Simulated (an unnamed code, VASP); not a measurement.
## One calculation of Ir, two programs

The input INCAR:

```
ALGO = Normal
EDIFF = 1E-6
ENCUT = 520
GGA = CA
ISIF = 2
ISMEAR = -1
LASPH = T
LCHARG = T
LELF = T
LREAL = F
LVHAR = T
LWAVE = F
NBANDS = 10
NELM = 100
PREC = Accurate
SIGMA = 0.1
```

Contents of KPOINTS:

```
k-points
0
Gamma
  23 23 23
```

File POSCAR:

```
Ir
1.0
    0.0000000000      1.9060927672      1.9060927672
    1.9060927672      0.0000000000      1.9060927672
    1.9060927672      1.9060927672      0.0000000000
Ir
1
Direct
    0.0000000000      0.0000000000      0.0000000000
```

Input for the unnamed code:

```yaml
crystal:
  lattice:
    - [0.0, 1.9060927672, 1.9060927672]
    - [1.9060927672, 0.0, 1.9060927672]
    - [1.9060927672, 1.9060927672, 0.0]
  atoms:
    - { symbol: Ir, position: [0.0, 0.0, 0.0] }
hamiltonian:
  xc: lda
  pseudopotentials:
    kind: paw
    paw:
      Ir: "pseudopotentials/Ir.paw"
basis:
  ecutwfc: 420
  fft_grid_basis: typed
kpoints:
  mp_grid: { grid: [23, 23, 23], shift: [0, 0, 0] }
magnetization:
  spin_polarized: false
scf:
  occupations: { method: fermi_dirac, width: 0.1 }
  lower_state_search: "off"
output:
  stress: true
  write_density: true
  write_potential: true
  elf: true
  volumetric_format: npy
```

Alike in both runs: task single point; functional LDA; k mesh 23 × 23 × 23; occupations fermi-dirac, width 0.1 eV; no spin polarisation.

|  | VASP | unnamed code |
| --- | --- | --- |
| version | VASP 6.6.1 | unnamed code |
| potentials or method | VASP PAW LDA potentials, release 64 (Ir), cutoff 520 eV | plane waves (420 eV) with PAW, scalar-relativistic |
| valence electrons in the cell | 9 | 17 |

|  | VASP | unnamed code | unnamed code less VASP |
| --- | --- | --- | --- |
| pressure (GPa) | 2.4 | -0.2 | -2.60 |

LDA's correlation is that of Perdew and Zunger in VASP and of Perdew and Wang (1992) in the unnamed code. VASP's potentials hold 9 valence electrons a cell and the unnamed code's 17, so a difference there can come from the potentials and not from the codes.

Spin-orbit coupling is off throughout.

Run times:

|  | unnamed code | VASP |
| --- | --- | --- |
| wall time | 2.1 s | not given |
| run on | 2 threads | 1 core |
| processor | Arm Neoverse V2 | Intel Xeon 8259CL |
| launch command | `dft run input.yaml --threads 2 --pin off --max-ram 5120MiB --backend cpu --events-out ev --progress --plain --runs-dir out` | `mpirun -np 1 vasp_std > vasp.out` |

Each time is that of a single run on a host shared with other jobs, which can slow it. A run may also have computed things that aren't shown. The unnamed code was a development build.
